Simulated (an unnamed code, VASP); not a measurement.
# Ta in VASP and in the unnamed code

INCAR

```
PREC = Accurate
ENCUT = 520
EDIFF = 1E-7
ISMEAR = -1
SIGMA = 0.1
LREAL = False
LASPH = True
NELM = 60
ALGO = Normal
ISIF = 2
LWAVE = False
LCHARG = True
GGA = CA
LELF = True
LVHAR = True
NBANDS = 12
```

KPOINTS

```
regular mesh
0
Gamma
  15 15 15
```

File POSCAR:

```
Ta
1.0
    0.0000000000      2.1245214008      2.1245214008
    2.1245214008      0.0000000000      2.1245214008
    2.1245214008      2.1245214008      0.0000000000
Ta
1
Direct
    0.0000000000      0.0000000000      0.0000000000
```

Input for the unnamed code:

```yaml
crystal:
  lattice:
    - [0.0, 2.1245214008, 2.1245214008]
    - [2.1245214008, 0.0, 2.1245214008]
    - [2.1245214008, 2.1245214008, 0.0]
  atoms:
    - { symbol: Ta, position: [0.0, 0.0, 0.0] }
hamiltonian:
  xc: lda
  pseudopotentials:
    kind: paw
    paw:
      Ta: "pseudopotentials/Ta.paw"
basis:
  ecutwfc: 420
  fft_grid_basis: typed
kpoints:
  mp_grid: { grid: [15, 15, 15], shift: [0, 0, 0] }
magnetization:
  spin_polarized: false
scf:
  occupations: { method: fermi_dirac, width: 0.1 }
  lower_state_search: "off"
output:
  stress: true
  write_density: true
  write_potential: true
  elf: true
  volumetric_format: npy
```

Alike in both runs: task single point; functional LDA; k mesh 15 × 15 × 15; occupations fermi-dirac, width 0.1 eV; no spin polarisation.

```csv
,VASP,unnamed code
version,VASP 6.6.1,unnamed code
potentials or method,"VASP PAW LDA potentials, release 64 (Ta_pv), cutoff 520 eV","plane waves (420 eV) with PAW, scalar-relativistic"
valence electrons in the cell,11,13
```

The unnamed code gave:

```
pressure (GPa) : -13.9
```

Q: Which values does VASP return?

A: Pressure (GPa): -13.4.

LDA's correlation is that of Perdew and Zunger in VASP and of Perdew and Wang (1992) in the unnamed code. VASP's potentials hold 11 valence electrons a cell and the unnamed code's 13, so a difference there can come from the potentials and not from the codes.

Spin-orbit coupling is off throughout.

Run times:

|  | VASP | unnamed code |
| --- | --- | --- |
| wall time | not given | 0.98 s |
| run on | 1 core | 2 threads |
| processor | Intel Xeon 8259CL | Arm Neoverse V2 |
| launch command | `mpirun -np 1 vasp_std > vasp.out` | `dft run input.yaml --threads 2 --pin off --max-ram 5120MiB --backend cpu --events-out ev --progress --plain --runs-dir out` |

Each time is that of a single run on a shared host, so it is rough. A run may also have computed things that aren't shown. The unnamed code was a development build.
